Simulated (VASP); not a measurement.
MoS2: single point with r2SCAN

MoS2, a slab with vacuum:

```xyz
9
Lattice="3.1509 0.0000 0.0000 -1.5755 2.7288 0.0000 0.0000 0.0000 56.4427" Properties=species:S:1:pos:R:3 pbc="T T T"
S     0.0000    1.8192   20.6009
S     0.0000    1.8192   23.7352
S     1.5755    0.9096   26.6559
S     1.5755    0.9096   29.7868
S     0.0000    1.8192   32.7075
S     0.0000    1.8192   35.8418
Mo    1.5755    0.9096   22.1689
Mo    0.0000    1.8192   28.2214
Mo    1.5755    0.9096   34.2739
```

- Program: VASP 6.6.1
- Task: single point
- Functional: r2SCAN
- Potentials or basis: VASP PAW PBE potentials, release 64 (S, Mo_sv)
- Cutoff: 520 eV
- k mesh: 12 × 12 × 1
- Occupations: gaussian, width 0.02 eV
- Spin: no spin polarisation
- Dipole correction: yes
- Further INCAR settings: ALGO = Normal; EDIFF = 1e-06; NBANDS = 49

```
Largest force          : 0.211 eV/Å
Band gap on the k mesh : 1.13 eV (least direct gap 1.84 eV)
```

Forces on the atoms (eV/Å):
```
S    0.000  0.000  0.093
S    0.000  0.000 -0.211
S    0.000  0.000  0.192
S    0.000  0.000 -0.192
S    0.000  0.000  0.211
S    0.000  0.000 -0.093
Mo   0.000  0.000 -0.082
Mo   0.000  0.000  0.000
Mo   0.000  0.000  0.082
```

Levels at points of the mesh, in eV from the valence-band top:
| k point | band 36 | band 37 | band 38 | band 39 | band 40 | band 41 | band 42 | band 43 |
| --- | --- | --- | --- | --- | --- | --- | --- | --- |
| (0.00, 0.00, 0.00) | -1.76 | -0.98 | -0.35 | 0.00 | 2.34 | 2.34 | 2.36 | 2.36 |
| (0.50, 0.00, 0.00) | -1.58 | -1.39 | -1.32 | -1.29 | 1.84 | 1.87 | 1.88 | 2.27 |

Wall time 110 min on 1 thread of Intel Xeon 8259CL (shared host), peak memory 0.82 GiB.

Caveat: the PAW data sets were made with another functional, which shifts forces and pressure a little.
